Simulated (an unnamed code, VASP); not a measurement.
## Si: VASP beside the unnamed code

```
Si
1.0
     3.65480    0.00000    0.00000
     0.00000    5.08533    0.00000
     0.00000    0.00000    5.30540
Si
8
Direct
  0.76237 0.77456 0.15395
  0.23763 0.27456 0.34605
  0.26237 0.72544 0.84605
  0.73763 0.22544 0.65395
  0.98068 0.40107 0.99633
  0.01932 0.90107 0.50367
  0.48068 0.09893 0.00367
  0.51932 0.59893 0.49633
```

Alike in both runs: task relaxation of cell and atoms; functional PBE; k mesh 6 × 4 × 4; occupations gaussian, width 0.1 eV; no spin polarisation.

|  | VASP | unnamed code |
| --- | --- | --- |
| version | VASP 6.6.1 | unnamed code |
| potentials or method | VASP PAW PBE potentials, release 64 (Si), cutoff 600 eV | scalar-relativistic, plane waves, PAW |
| valence electrons in the cell | 32 | 32 |

```csv
,VASP,unnamed code,unnamed code less VASP
"gap on the k mesh at the Fermi level, each at its own relaxed structure (eV)",0.59,0.59,-0.002
relaxed volume (Å³/atom),20.45,20.42,-0.030
relaxed length of the cell vector where the two differ most in proportion (Å),5.475,5.469,-0.0061
```

Noted on VASP's run: the volume moved by over 15 %.

Run times:

|  | VASP | unnamed code |
| --- | --- | --- |
| wall time | not given | 130 s |
| run on | 1 core | 1 thread |
| processor | Intel Xeon 6975P-C (Granite Rapids) | Arm Neoverse V2 |
| launch command | `mpirun -np 1 vasp_std > vasp.out` | `dft run input.yaml --threads 1 --pin off --max-ram 2560MiB --backend cpu --events-out ev --progress --plain --runs-dir out` |

Each time is that of a single run on a host shared with other jobs, which can slow it. The unnamed code's time covers its whole relaxation, of 14 steps. The unnamed code was a development build.
